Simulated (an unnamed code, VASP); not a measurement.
## LaH: VASP beside the unnamed code

```xyz
2
Lattice="-1.8640 1.8640 2.6352 1.8640 -1.8640 2.6352 1.8640 1.8640 -2.6352" Properties=species:S:1:pos:R:3 pbc="T T T"
La    0.0000    0.0000    0.0000
H     0.0000    0.0000    2.6352
```

Alike in both runs: functional PBE; k mesh 7 × 7 × 7; occupations gaussian, width 0.2 eV; no spin polarisation.

The unnamed code relaxed the structure, and its values are those at the end. VASP's run is a single point on that final structure, the one shown.

|  | VASP | unnamed code |
| --- | --- | --- |
| version | VASP 6.6.1 | unnamed code |
| potentials or method | VASP PAW PBE potentials, release 64 (La, H) | scalar-relativistic, plane waves, PAW |
| plane-wave cutoff (eV) | 520 | 420 |
| valence electrons in the cell | 12 | 12 |

```csv
,VASP,unnamed code,unnamed code less VASP
gap on the k mesh at the Fermi level (eV),none,none,-
pressure (GPa),-0.1,0.0,+0.07
```

A gap of «none» marks a metal or a gap that the smearing closes.

Spin-orbit coupling is off throughout.

Run times:

|  | VASP | unnamed code |
| --- | --- | --- |
| wall time | not given | 7.3 s |
| run on | 1 core | 1 thread |
| processor | virtual AMD Turin | Arm Neoverse V1 |
| launch command | `mpirun -np 1 vasp_std > vasp.out` | `dft run input.yaml --threads 1 --pin off --max-ram 2560MiB --backend cpu --events-out ev --progress --plain --runs-dir out` |

Each run was timed once on a host shared with other jobs, which can slow it. The unnamed code's time covers its whole relaxation, of 5 steps. The unnamed code was a development build.
